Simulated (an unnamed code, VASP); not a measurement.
## Two plane-wave programs on YTl2

```
CELL_PARAMETERS angstrom
0.00000 4.40772 4.40772
4.40772 0.00000 4.40772
4.40772 4.40772 0.00000
ATOMIC_POSITIONS crystal
Y 0.00000 0.00000 0.00000
Y 0.25000 0.25000 0.25000
Tl 0.62500 0.62500 0.62500
Tl 0.12500 0.62500 0.62500
Tl 0.62500 0.62500 0.12500
Tl 0.62500 0.12500 0.62500
```

Alike in both runs: task relaxation of cell and atoms; functional PBE; k mesh 8 × 8 × 8; occupations gaussian, width 0.1 eV; no spin polarisation.

|  | VASP | unnamed code |
| --- | --- | --- |
| version | VASP 6.6.1 | unnamed code |
| potentials or method | VASP PAW PBE potentials, release 64 (Y_sv, Tl_d) | scalar-relativistic, plane waves, PAW |
| plane-wave cutoff (eV) | 600 | 420 |
| valence electrons in the cell | 74 | 74 |

|  | VASP | unnamed code | unnamed code less VASP |
| --- | --- | --- | --- |
| gap on the k mesh at the Fermi level, each at its own relaxed structure (eV) | none | none | - |
| relaxed volume (Å³/atom) | 28.27 | 28.27 | +0.001 |
| relaxed length of the cell vector where the two differ most in proportion (Å) | 6.213 | 6.213 | 0.0000 |

A gap of «none» marks a metal or a gap that the smearing closes.

Spin-orbit coupling is off throughout.

Run times:

|  | VASP | unnamed code |
| --- | --- | --- |
| wall time | not given | 37 s |
| run on | 1 core | 1 thread |
| processor | Intel Xeon Platinum 8488C (Sapphire Rapids) | Arm Neoverse V1 |
| launch command | `mpirun -np 1 vasp_std > vasp.out` | `dft run input.yaml --threads 1 --pin off --max-ram 2560MiB --backend cpu --events-out ev --progress --plain --runs-dir out` |

Each time is that of a single run on a shared host, so it is rough. The unnamed code's time covers its whole relaxation, of 3 steps. The unnamed code was a development build. These times show the scale of the cost.
